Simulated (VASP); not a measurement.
# CoSi2 (Fm-3m) in VASP: a series of runs

The runs below take CoSi2 through single point, with PBE.

Everything below comes from runs of VASP 6.6.1. Logs are shortened: lines on timing, memory, paths and dates and some standing lists are left out, and cuts for length are marked.

## 1. The cell of the first run

Symmetry: Fm-3m, No. 225, cubic system. Conventional cell: a = 5.356 Å, b = 5.356 Å, c = 5.356 Å, α = 90.00°, β = 90.00°, γ = 90.00°. Within 3.1 Å of Co (site symmetry m-3m) lie 8 Si at 2.32 Å. Si (site symmetry -43m) has 4 Co at 2.32 Å and 6 Si at 2.68 Å within 3.1 Å.

## 2. Single point, PBE, collinear spin, ferromagnetic start

File INCAR:

```
ALGO = Normal
EDIFF = 1E-6
ENCUT = 520
GGA = PE
ISIF = 2
ISMEAR = 0
ISPIN = 2
LASPH = True
LCHARG = False
LMAXMIX = 4
LORBIT = 11
LREAL = False
LWAVE = False
MAGMOM = 1.5 0 0
NBANDS = 20
NELM = 150
PREC = Accurate
SIGMA = 0.05
```

File KPOINTS:

```
k-points
0
Gamma
  6 6 6
```

File POSCAR:

```
CoSi2
1.0
    0.0000000000      2.6780000000      2.6780000000
    2.6780000000      0.0000000000      2.6780000000
    2.6780000000      2.6780000000      0.0000000000
Co Si
1 2
Direct
    0.0000000000      0.0000000000      0.0000000000
    0.2500000000      0.2500000000      0.2500000000
    0.7500000000      0.7500000000      0.7500000000
```

Potentials or basis: VASP PAW PBE potentials, release 64 (Co, Si).

On the command line:

```console
$ cat potpaw_PBE.64/Co/POTCAR potpaw_PBE.64/Si/POTCAR > POTCAR
$ mpirun -np 1 vasp_std > vasp.out
```

OUTCAR:

```text
EDIFF = 1E-6
   ENCUT = 520
   GGA = PE
   ISIF = 2
   ISMEAR = 0
   ISPIN = 2
   LASPH = True
   LORBIT = 11
   LREAL = False
   NELM = 150
   PREC = Accurate

 ion  position               nearest neighbor table
   1  0.000  0.000  0.000-   3 2.32   2 2.32   3 2.32   2 2.32   3 2.32   3 2.32   2 2.32   2 2.32

   2  0.250  0.250  0.250-   1 2.32   1 2.32   1 2.32   1 2.32   3 2.68   3 2.68   3 2.68   3 2.68
                             3 2.68   3 2.68
   3  0.750  0.750  0.750-   1 2.32   1 2.32   1 2.32   1 2.32   2 2.68   2 2.68   2 2.68   2 2.68
                             2 2.68   2 2.68

  LATTYP: Found a face centered cubic cell.
 ALAT       =     5.3560000000

  Lattice vectors:

 A1 = (   0.0000000000,   2.6780000000,   2.6780000000)
 A2 = (   2.6780000000,   0.0000000000,   2.6780000000)
 A3 = (   2.6780000000,   2.6780000000,   0.0000000000)

Analysis of symmetry for initial positions (statically):
=====================================================================
 Subroutine PRICEL returns:
 Original cell was already a primitive cell.

 Routine SETGRP: Setting up the symmetry group for a
 face centered cubic supercell.

 Subroutine GETGRP returns: Found 48 space group operations
 (whereof 48 operations were pure point group operations)
 out of a pool of 48 trial point group operations.

The static configuration has the point symmetry O_h .

Analysis of symmetry for dynamics (positions and initial velocities):
=====================================================================
 Subroutine PRICEL returns:
 Original cell was already a primitive cell.

 Routine SETGRP: Setting up the symmetry group for a
 face centered cubic supercell.

 Subroutine GETGRP returns: Found 48 space group operations
 (whereof 48 operations were pure point group operations)
 out of a pool of 48 trial point group operations.

The dynamic configuration has the point symmetry O_h .

Analysis of structural, dynamic, and magnetic symmetry:
=====================================================================
 Subroutine PRICEL returns:
 Original cell was already a primitive cell.

 Routine SETGRP: Setting up the symmetry group for a
 face centered cubic supercell.

 Subroutine GETGRP returns: Found 48 space group operations
 (whereof 48 operations were pure point group operations)
 out of a pool of 48 trial point group operations.

The overall configuration has the point symmetry O_h .

 Subroutine INISYM returns: Found 48 space group operations
 (whereof 48 operations are pure point group operations),
 and found     1 'primitive' translations

----------------------------------------------------------------------------------------

                                     Primitive cell

  volume of cell :      38.4115

  direct lattice vectors                    reciprocal lattice vectors
     0.000000000  2.678000000  2.678000000    -0.186706497  0.186706497  0.186706497
     2.678000000  0.000000000  2.678000000     0.186706497 -0.186706497  0.186706497
     2.678000000  2.678000000  0.000000000     0.186706497  0.186706497 -0.186706497

  length of vectors
     3.787263920  3.787263920  3.787263920     0.323385140  0.323385140  0.323385140

  position of ions in fractional coordinates (direct lattice)
     0.000000000  0.000000000  0.000000000
     0.250000000  0.250000000  0.250000000
     0.750000000  0.750000000  0.750000000

  ion indices of the primitive-cell ions
   primitive index   ion index
                 1           1
                 2           2
                 3           3

----------------------------------------------------------------------------------------

 KPOINTS: k-points

Automatic generation of k-mesh.
 Grid dimensions read from file:
 generate k-points for:    6    6    6

 Generating k-lattice:

  Cartesian coordinates                     Fractional coordinates (reciprocal lattice)
    -0.031117750  0.031117750  0.031117750     0.166666667  0.000000000  0.000000000
     0.031117750 -0.031117750  0.031117750     0.000000000  0.166666667  0.000000000
     0.031117750  0.031117750 -0.031117750     0.000000000  0.000000000  0.166666667

  Length of vectors
     0.053897523  0.053897523  0.053897523

  Shift w.r.t. Gamma in fractional coordinates (k-lattice)
     0.000000000  0.000000000  0.000000000

 Subroutine IBZKPT returns following result:
 ===========================================

 Found     16 irreducible k-points:

 Following reciprocal coordinates:
            Coordinates               Weight
  0.000000  0.000000  0.000000      1.000000
  0.166667  0.000000  0.000000      8.000000
  0.333333  0.000000  0.000000      8.000000
  0.500000  0.000000  0.000000      4.000000
  0.166667  0.166667  0.000000      6.000000
  0.333333  0.166667  0.000000     24.000000
[... 8 lines left out ...]
 -0.333333  0.333333  0.166667     24.000000
 -0.333333  0.500000  0.166667     12.000000
   k-points           NKPTS =     16   k-points in BZ     NKDIM =     16   number of bands    NBANDS=     20
   number of dos      NEDOS =    301   number of ions     NIONS =      3
   total plane-waves  NPLWV =  21952
   dimension x,y,z NGX =    28 NGY =   28 NGZ =   28
   dimension x,y,z NGXF=    56 NGYF=   56 NGZF=   56
   ions per type =               1   2
   NGX,Y,Z   is equivalent  to a cutoff of  12.29, 12.29, 12.29 a.u.
   NGXF,Y,Z  is equivalent  to a cutoff of  24.58, 24.58, 24.58 a.u.
 SYSTEM =  unknown system
   PREC   = accura    normal or accurate (medium, high low for compatibility)
   ISTART =      0    job   : 0-new  1-cont  2-samecut
   ICHARG =      2    charge: 1-file 2-atom 10-const
   ISPIN  =      2    spin polarized calculation?
   LNONCOLLINEAR =      F non collinear calculations
   LSORBIT =      F    spin-orbit coupling
   LASPH  =      T    aspherical Exc in radial PAW
   ENCUT  =  520.0 eV  38.22 Ry    6.18 a.u.   7.04  7.04  7.04*2*pi/ulx,y,z
   NELM   =    150;   NELMIN=  2; NELMDL= -5     # of ELM steps
   EDIFF  = 0.1E-05   stopping-criterion for ELM
   LREAL  =      F    real-space projection
   EDIFFG = 0.1E-04   stopping-criterion for IOM
   NSW    =      0    number of steps for IOM
   IBRION =     -1    ionic relax: 0-MD 1-quasi-New 2-CG
   NFREE  =      0    steps in history (QN), initial steepest desc. (CG)
   ISIF   =      2    stress and relaxation
   ISYM   =      2    0-nonsym 1-usesym 2-fastsym
   POTIM  = 0.5000    time-step for ionic-motion
   TEBEG  =    0.0;   TEEND  =   0.0 temperature during run
   PSTRESS=    0.0 pullay stress
   NELECT =      17.0000    total number of electrons
   NUPDOWN=      -1.0000    fix difference up-down
   EMIN   =  10.00;   EMAX   =-10.00  energy-range for DOS
   EFERMI =   0.00;   METHOD = LEGACY
   ISMEAR =     0;   SIGMA  =   0.05  broadening in eV -4-tet -1-fermi 0-gaus
   EFERMI_NEDOS =   21; number of points for ismear=-14 and -15
   IALGO  =     38    algorithm
   IMIX   =      4    mixing-type and parameters
     AMIX     =   0.40;   BMIX     =  1.00
     AMIX_MAG =   1.60;   BMIX_MAG =  1.00
  volume/ion in A,a.u.               =      12.80        86.40
  Fermi-wavevector in a.u.,A,eV,Ry     =   1.247586  2.357596 21.177078  1.556471
  Thomas-Fermi vector in A             =   2.381712
   LORBIT       =     11    0 simple, 1 ext, 2 COOP (PROOUT), +10 PAW based schemes
   GGA     = PE    functional components
   LHFCALC =     F    Hartree Fock is set to
   AEXX    =    0.0000 exact exchange contribution
   IVDW    =     0    specifies the selected vdW correction
   LEPSILON=     F    determine dielectric tensor
   LRPA    =     F    only Hartree local field effects (RPA)
 spin polarized calculation
 Gauss-broadening in eV      SIGMA  =   0.05
  energy-cutoff  :      520.00
  volume of cell :       38.41
 maximum number of plane-waves:      1056
   NGX = 15   NGY = 15   NGZ = 15

 number of electron      16.9999995 magnetization       0.0021042

 number of electron      16.9999995 magnetization      -0.0004737

 Free energy of the ion-electron system (eV)
  ---------------------------------------------------
  ext. energy  EPLUGINS =         0.00000000
  ---------------------------------------------------
  free energy    TOTEN  =       -19.28598681 eV

  energy without entropy =      -19.28216664  energy(sigma->0) =      -19.28407673

 E-fermi :  10.2325     XC(G=0): -11.7464

 val. band max:        9.8593365070   @ k =  -0.1667   0.1667   0.0000
 cond. band min:      10.2340872267   @ k =  -0.3333   0.1667   0.0000
 fundamental gap:      0.3747507196
 Fermi energy:        10.2325342473

 spin component 1

 k-point     1 :       0.0000    0.0000    0.0000
  band No.  band energies     occupation
      1      -3.0321      1.00000
      2       6.0169      1.00000
      3       6.0169      1.00000
      4       6.0169      1.00000
      5       8.1890      1.00000
      6       8.1890      1.00000
[... 12 lines left out ...]
     19      20.6408      0.00000
     20      25.0437      0.00000

 k-point     2 :       0.1667    0.0000    0.0000
  band No.  band energies     occupation
      1      -2.6122      1.00000
      2       5.0549      1.00000
      3       6.1583      1.00000
      4       6.1583      1.00000
      5       8.0875      1.00000
      6       8.0875      1.00000
[... 12 lines left out ...]
     19      22.4283      0.00000
     20      26.2766      0.00000
[... 280 lines left out ...]
      2       1.5631      1.00000
      3       4.8521      1.00000
      4       5.0735      1.00000
      5       7.3761      1.00000
      6       7.9188      1.00000
[... 12 lines left out ...]
     19      24.3910      0.00000
     20      26.8586      0.00000

 k-point    16 :      -0.3333    0.5000    0.1667
  band No.  band energies     occupation
      1       1.4672      1.00000
      2       2.6380      1.00000
      3       3.4315      1.00000
      4       4.9301      1.00000
      5       7.3608      1.00000
      6       8.0253      1.00000
[... 12 lines left out ...]
     19      24.8818      0.00000
     20      27.0320      0.00000
 Fermi energy:        10.2325342473

 spin component 2

 k-point     1 :       0.0000    0.0000    0.0000
  band No.  band energies     occupation
      1      -3.0321      1.00000
      2       6.0169      1.00000
      3       6.0169      1.00000
      4       6.0169      1.00000
      5       8.1888      1.00000
      6       8.1888      1.00000
[... 12 lines left out ...]
     19      20.6406      0.00000
     20      25.0436      0.00000

 k-point     2 :       0.1667    0.0000    0.0000
  band No.  band energies     occupation
      1      -2.6122      1.00000
      2       5.0549      1.00000
      3       6.1583      1.00000
      4       6.1583      1.00000
      5       8.0872      1.00000
      6       8.0872      1.00000
[... 12 lines left out ...]
     19      22.4281      0.00000
     20      26.2765      0.00000
[... 281 lines left out ...]
      3       4.8521      1.00000
      4       5.0734      1.00000
      5       7.3761      1.00000
      6       7.9187      1.00000
[... 12 lines left out ...]
     19      24.3910      0.00000
     20      26.8587      0.00000

 k-point    16 :      -0.3333    0.5000    0.1667
  band No.  band energies     occupation
      1       1.4672      1.00000
      2       2.6380      1.00000
      3       3.4315      1.00000
      4       4.9301      1.00000
      5       7.3607      1.00000
      6       8.0252      1.00000
[... 12 lines left out ...]
     19      24.8818      0.00000
     20      27.0318      0.00000

------------------------ aborting loop because EDIFF is reached ----------------------------------------

  FORCE on cell =-STRESS in cart. coord.  units (eV):
  Direction    XX          YY          ZZ          XY          YZ          ZX
  --------------------------------------------------------------------------------------
  -------------------------------------------------------------------------------------
  Total        0.0559436      0.0559436      0.0559436      0.0000000      0.0000000     -0.0000000
  in kB        2.3334521      2.3334521      2.3334521      0.0000000      0.0000000     -0.0000000
  external PRESSURE =       2.3334521 kB  Pullay stress =       0.0000000 kB

 VOLUME and BASIS-vectors are now :
 -----------------------------------------------------------------------------
  energy-cutoff  :      520.00
  volume of cell :       38.41
      direct lattice vectors                 reciprocal lattice vectors
     0.000000000  2.678000000  2.678000000    -0.186706497  0.186706497  0.186706497
     2.678000000  0.000000000  2.678000000     0.186706497 -0.186706497  0.186706497
     2.678000000  2.678000000  0.000000000     0.186706497  0.186706497 -0.186706497

 POSITION                                       TOTAL-FORCE (eV/Angst)
 -----------------------------------------------------------------------------------
      0.00000      0.00000      0.00000        -0.000000      0.000000      0.000000
      1.33900      1.33900      1.33900        -0.000000     -0.000000     -0.000000
      4.01700      4.01700      4.01700         0.000000      0.000000      0.000000
 -----------------------------------------------------------------------------------
    total drift:                               -0.000000     -0.000000      0.000000

  FREE ENERGIE OF THE ION-ELECTRON SYSTEM (eV)
  ---------------------------------------------------
  free  energy   TOTEN  =       -19.2859868130 eV

  energy  without entropy=      -19.2821666378  energy(sigma->0) =      -19.28407673

 total charge

# of ion       s       p       d       tot
------------------------------------------
    1        0.538   0.720   7.597   8.854
    2        0.717   0.874   0.000   1.591
    3        0.717   0.874   0.000   1.591
--------------------------------------------------
tot          1.972   2.467   7.597  12.036

 magnetization (x)

# of ion       s       p       d       tot
------------------------------------------
    1       -0.000  -0.000  -0.000  -0.000
    2        0.000  -0.000   0.000  -0.000
    3        0.000  -0.000   0.000  -0.000
--------------------------------------------------
tot         -0.000  -0.000  -0.000  -0.000
```

Run time: 15 s. Hardware: 1 thread of AMD EPYC 9R45 (Zen 5), shared host; peak memory 0.15 GiB.

What came out:

| Property | Result |
| --- | --- |
| Free energy | -19.2860 eV |
| Pressure | 0.2 GPa |
| Net moment | 0.00 μB per cell |
| Valence electrons inside the program's atomic spheres | Co 8.85; Si 1.59 |

Caveat: the moments typed at the start vanished in this run.

## 3. Single point, PBE, collinear spin (12.86 Å³/atom)

This run uses another cell than the first one, of 12.86 Å³/atom.

File INCAR:

```
SYSTEM = CoSi2
PREC = Accurate ; ENCUT = 520
EDIFF = 1E-7 ; ISMEAR = 0
SIGMA = 0.05 ; LREAL = .False.
LASPH = .True. ; NELM = 150
ALGO = Normal ; ISIF = 2
LWAVE = .False. ; LCHARG = .True.
ISPIN = 2 ; MAGMOM = 0.05 0 0
LORBIT = 11 ; LMAXMIX = 4
GGA = PE ; LELF = .True.
LVHAR = .True. ; NBANDS = 20
```

File KPOINTS:

```
Automatic mesh
0
Gamma
  6 6 6
  0 0 0
```

File POSCAR:

```
CoSi2
1.0
    0.0000000000      2.6815659163      2.6815659163
    2.6815659163      0.0000000000      2.6815659163
    2.6815659163      2.6815659163      0.0000000000
Co Si
1 2
Direct
    0.0000000000      0.0000000000      0.0000000000
    0.2500000000      0.2500000000      0.2500000000
    0.7500000000      0.7500000000      0.7500000000
```

Potentials or basis: VASP PAW PBE potentials, release 64 (Co, Si).

On the command line:

```console
$ cat potpaw_PBE.64/Co/POTCAR potpaw_PBE.64/Si/POTCAR > POTCAR
$ mpirun -np 1 vasp_std > vasp.out
```

It took 18 s on 1 thread of AMD EPYC 9R45 (Zen 5), shared host; peak memory 0.15 GiB.

Results (log left out):

* Free energy: -19.2859 eV
* Pressure: -0.5 GPa
* Net moment: 0.00 μB per cell
* Valence electrons inside the program's atomic spheres: Co 8.84; Si 1.59

Levels at points of the mesh, in eV from the Fermi level:
Spin up:
| k point | band 7 | band 8 | band 9 | band 10 | band 11 | band 12 |
| --- | --- | --- | --- | --- | --- | --- |
| (0.00, 0.00, 0.00) | 0.58 | 3.26 | 3.26 | 3.26 | 3.31 | 3.31 |
| (0.50, 0.00, 0.00) | -1.75 | -0.61 | -0.61 | 2.54 | 3.26 | 3.26 |
| (0.50, 0.50, 0.00) | -2.08 | -2.04 | -1.46 | 1.42 | 2.79 | 8.41 |
Spin down:
```csv
k point,band 6,band 7,band 8,band 9,band 10,band 11,band 12,band 13
"(0.00, 0.00, 0.00)",-2.03,0.58,3.26,3.26,3.26,3.31,3.31,3.31
"(0.50, 0.00, 0.00)",-1.75,-1.75,-0.61,-0.61,2.54,3.26,3.26,4.18
"(0.50, 0.50, 0.00)",-2.08,-2.08,-2.04,-1.46,1.42,2.79,8.41,9.41
```
